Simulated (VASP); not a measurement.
Input of a VASP 6.6.1 run:

INCAR

```
ALGO = Normal ; DIPOL = 0.5 0.5 0.500
EDIFF = 1E-6 ; ENCUT = 520
GGA = PE ; GGA_COMPAT = False
IDIPOL = 3 ; ISIF = 2
ISMEAR = 0 ; LASPH = True
LCHARG = False ; LDIPOL = True
LREAL = False ; LWAVE = False
NBANDS = 60 ; NELM = 120
NELMDL = -8 ; PREC = Accurate
SIGMA = 0.03
```

Contents of KPOINTS:

```
k-points
0
Gamma
  6 10 1
```

File POSCAR:

```
HC5
1.0
    5.0510420376      0.0000000000      0.0000000000
    0.0000000000      2.5255209687      0.0000000000
    0.0000000000      0.0000000000     24.1565586443
C H
20 4
Direct
   -0.0892197785      0.0000000000      0.3365237975
    0.5892197785      1.0000000000      0.3365237975
    0.5178111469      0.5000000000      0.3701036613
   -0.0178111469      0.5000000000      0.3701036613
    0.2500000000      0.5000000000      0.4038568015
    0.7500000000      0.5000000000      0.4111523042
    0.7500000000      1.0000000000      0.4464032787
    0.2500000000      1.0000000000      0.4424720371
    0.5000119387      0.0000000000      0.4815306032
   -0.0000119387      0.0000000000      0.4815306032
    0.0000119400      0.5000000000      0.5184693980
    0.4999880600      0.5000000000      0.5184693980
    0.7500000000      0.5000000000      0.5575279638
    0.2500000000      0.5000000000      0.5535967228
    0.2500000000      0.0000000000      0.5888476966
    0.7500000000      0.0000000000      0.5961431981
    0.0178111465      0.0000000000      0.6298963386
    0.4821888535      0.0000000000      0.6298963386
    0.4107802267      0.5000000000      0.6634762012
    0.0892197733      0.5000000000      0.6634762012
    0.4956287970      0.5000000000      0.7054285322
    0.0043712030      0.5000000000      0.7054285322
   -0.0043712036      0.0000000000      0.2945714668
    0.5043712036      1.0000000000      0.2945714668
```

Potentials or basis: VASP PAW PBE potentials, release 64 (C, H).

Launch:

```bash
$ cat potpaw_PBE.64/C/POTCAR potpaw_PBE.64/H/POTCAR > POTCAR
$ mpirun -np 1 vasp_std > vasp.out
```

(1) What does it give for the largest force?

(2) What does it give for the band gap on the k mesh?

Answers

(1) 0.027 eV/Å.

(2) 3.25 eV.

Run time: the PBE single point behind this (24 atoms in its input) took 17 min (wall time) on one MPI rank of virtual AMD Turin. The host was shared with other jobs, which can slow a run.
